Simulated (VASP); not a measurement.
Runs of VASP 6.6.1 on Hf. The structure is that of space group Fm-3m (No. 225), or close to it. The cells are those of the table. This isn't the form of Hf at room conditions, which is hcp.

| task | level | spin | cell | cutoff (eV) | gap on the mesh (eV) | pressure (GPa) |
| --- | --- | --- | --- | --- | --- | --- |
| single point | PBEsol | off | a = 2.358 Å, angles 60.0°, 1 atom | 500 | none | 420.5 |
| single point | RPBE | non-collinear, zero start, SOC | a = 2.747 Å, angles 60.0°, 1 atom | 500 | - | (a) |
| single point | revPBE | off | a = 2.994 Å, angles 60.0°, 1 atom | 500 | none | 25.5 |
| single point | r2SCAN | off | a = 2.994 Å, angles 60.0°, 1 atom | 550 | none | (b) |
| relaxation of cell and atoms | PBEsol | off | relaxed from a = 3.127 Å, angles 60.0°, 1 atom | 500 | none | 0.0 |
| single point | PBE | off | a = 2.480 Å, angles 60.0°, 1 atom | 500 | none | 271.1 |
| single point | PBEsol | off | a = 3.124 Å, angles 60.0°, 1 atom | 500 | none | -0.4 |

Alike in all rows: potentials or basis VASP PAW PBE potentials, release 64 (Hf_pv); k mesh 16 × 16 × 16; smearing fermi-dirac 0.05 eV.

Problem. Fill in the values left out.

Solution. (a) 93.0; (b) 22.1.

Caveats: the PAW data sets were made with another functional, which shifts forces and pressure a little (at least some runs); spin-orbit coupling is left out, which moves the levels of the heavy elements (at least some runs); the cell stands under pressure (at least some runs).

A k mesh can miss the band edges, and rows without SOC leave out spin-orbit coupling on Hf.

A gap of «none» marks levels without a gap at the run's occupations.

Wall-clock times: PBE single point, 7.6 s; PBEsol single point (2 runs), 7.8 to 14 s each; revPBE single point, 14 s; PBEsol cell relaxation, 24 s; r2SCAN single point, 46 s; RPBE single point with spin-orbit coupling, 49 s. They ran on one MPI rank of Intel Xeon Platinum 8488C (Sapphire Rapids). Launch command of the longest: `mpirun -np 1 vasp_ncl > vasp.out`. The times give a sense of scale, and aren't a controlled comparison. The hosts were shared, so the times are rough.
